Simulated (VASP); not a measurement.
Here is a VASP 6.6.1 calculation.

Contents of INCAR:

```
ALGO = Normal ; EDIFF = 1E-6
ENCUT = 750 ; GGA = PE
GGA_COMPAT = False ; ISIF = 2
ISMEAR = 0 ; LASPH = True
LCHARG = False ; LREAL = False
LWAVE = False ; NBANDS = 14
NELM = 120 ; PREC = Accurate
SIGMA = 0.1
```

KPOINTS

```
k-points
0
Gamma
  4 4 4
```

POSCAR

```
Li3Be2
1.0
    4.3768614429      0.0000000000      0.0000000000
    0.0000000000      4.3768614429      0.0000000000
    0.0000000000      0.0000000000      4.3768614429
Li Be
3 2
Direct
    0.5000000000      0.0000000000      0.0000000000
    0.0000000000      0.5000000000      0.0000000000
    0.0000000000      0.0000000000      0.5000000000
    0.0000000000      0.0000000000      0.0000000000
    0.5000000000      0.5000000000      0.5000000000
```

Potentials or basis: VASP PAW PBE potentials, release 64 (Li_sv, Be).

Launch:

```bash
$ cat potpaw_PBE.64/Li_sv/POTCAR potpaw_PBE.64/Be/POTCAR > POTCAR
$ mpirun -np 1 vasp_std > vasp.out
```

Task: Predict the band gap on the k mesh.

Result: Zero (an odd number of electrons rules out a gap without spin polarisation).

Task: What does it give for the pressure?

Result: -0.2 GPa.

Time and hardware: the PBE single point behind this (5 atoms in its input) took 12 s of wall time on one MPI rank of Intel Xeon (Emerald Rapids). The host was shared with other jobs, which can slow a run.
